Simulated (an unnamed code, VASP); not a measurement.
**One calculation of Mg2Si, two programs**

```
Si Mg
1.0
     0.00000    3.16896    3.16896
     3.16896    0.00000    3.16896
     3.16896    3.16896    0.00000
Si Mg
1 2
Direct
  0.00000 0.00000 0.00000
  0.25000 0.25000 0.25000
  0.75000 0.75000 0.75000
```

Alike in both runs: task single point; functional PBE-based screened hybrid with 35 % exact exchange with a share of 0.35 of exact exchange and HFSCREEN = 0.2078; k mesh 4 × 4 × 4; no spin polarisation.

|  | VASP | unnamed code |
| --- | --- | --- |
| version | VASP 6.6.1 | unnamed code |
| potentials or method | VASP PAW PBE potentials, release 64 (Si, Mg) | plane waves |
| plane-wave cutoff (eV) | 520 | 420 |
| occupations | gaussian, width 0.01 eV | fixed |
| valence electrons in the cell | 8 | 24 |

```tsv
	VASP	unnamed code	unnamed code less VASP
gap on the k mesh at the Fermi level (eV)	0.74	0.74	-0.004
pressure (GPa)	-0.5	-0.3	+0.28
```

VASP's potentials were made for PBE, not for PBE-based screened hybrid with 35 % exact exchange. VASP's potentials hold 8 valence electrons a cell and the unnamed code's 24, so a difference there can come from the potentials and not from the codes. The unnamed code's warnings: stress exchange threshold loose, stress scf threshold loose.

The k mesh is coarse, so the values compare programs but aren't converged.

How long it took:

|  | VASP | unnamed code |
| --- | --- | --- |
| wall time | not given | 31 s |
| run on | 1 core | 4 threads |
| processor | AMD EPYC 7R13 (Zen 3) | not recorded |
| launch command | `mpirun -np 1 vasp_std > vasp.out` | `dft run input.yaml --threads 4 --pin off --max-ram 3686MiB --backend cpu --events-out ev --progress --plain --runs-dir out` |

Each time is that of a single run on a shared host, so it is rough. A run may also have computed things that aren't shown. The unnamed code was a development build.
